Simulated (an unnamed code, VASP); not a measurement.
**Two plane-wave programs on TiAl**

The input INCAR:

```
PREC = Accurate ; ENCUT = 520
EDIFF = 1E-6 ; ISMEAR = 0
SIGMA = 0.15 ; LREAL = F
LASPH = T ; NELM = 80
ALGO = Normal ; ISIF = 2
LWAVE = F ; LCHARG = F
GGA = CA ; NBANDS = 14
```

File KPOINTS:

```
Automatic mesh
0
Gamma
  16 16 16
```

The input POSCAR:

```
TiAl
1.0
    3.1240862282      0.0000000000      0.0000000000
    0.0000000000      3.1240862282      0.0000000000
    0.0000000000      0.0000000000      3.1240862282
Ti Al
1 1
Direct
    0.0000000000      0.0000000000      0.0000000000
    0.5000000000      0.5000000000      0.5000000000
```

Input for the unnamed code:

```yaml
crystal:
  lattice:
    - [3.1240862282, 0.0, 0.0]
    - [0.0, 3.1240862282, 0.0]
    - [0.0, 0.0, 3.1240862282]
  atoms:
    - { symbol: Ti, position: [0.0, 0.0, 0.0] }
    - { symbol: Al, position: [0.5, 0.5, 0.5] }
basis:
  ecutwfc: 520.0
kpoints:
  mp_grid: { grid: [16, 16, 16] }
hamiltonian:
  xc: lda
  pseudopotentials: { kind: paw, paw: { folder: soft_1 } }
scf:
  occupations: { method: gaussian, width: 0.15 }
output:
  forces: true
  stress: true
  eigenvalues: true
  write_density: true
  write_potential: true
  elf: true
  volumetric_format: npy
```

Alike in both runs: task single point; functional LDA; k mesh 16 × 16 × 16; occupations gaussian, width 0.15 eV; no spin polarisation.

|  | VASP | unnamed code |
| --- | --- | --- |
| version | VASP 6.6.1 | unnamed code |
| potentials or method | VASP PAW LDA potentials, release 64 (Ti_sv, Al), cutoff 520 eV | scalar-relativistic, plane waves, PAW |
| valence electrons in the cell | 15 | 15 |

The unnamed code gave:

| Quantity | Value |
| --- | --- |
| gap on the k mesh at the Fermi level (eV) | none |
| pressure (GPa) | 0.1 |

Question: What did VASP give for the same quantities?

Answer: gap on the k mesh at the Fermi level (eV): none; pressure (GPa): 0.3.

LDA's correlation is that of Perdew and Zunger in VASP and of Perdew and Wang (1992) in the unnamed code. A gap of «none» marks a metal or a gap that the smearing closes.

Time and hardware:

- unnamed code: 1.6 s of wall time on 1 thread of an AMD EPYC 9R45 (Zen 5), started by `dft run input.yaml --threads 1 --pin off --max-ram 2048MiB --backend cpu --events-out ev --progress --plain --runs-dir out`.

Each run was timed once on a host shared with other jobs, which can slow it. A time includes anything else that the run computed. The unnamed code was a development build.
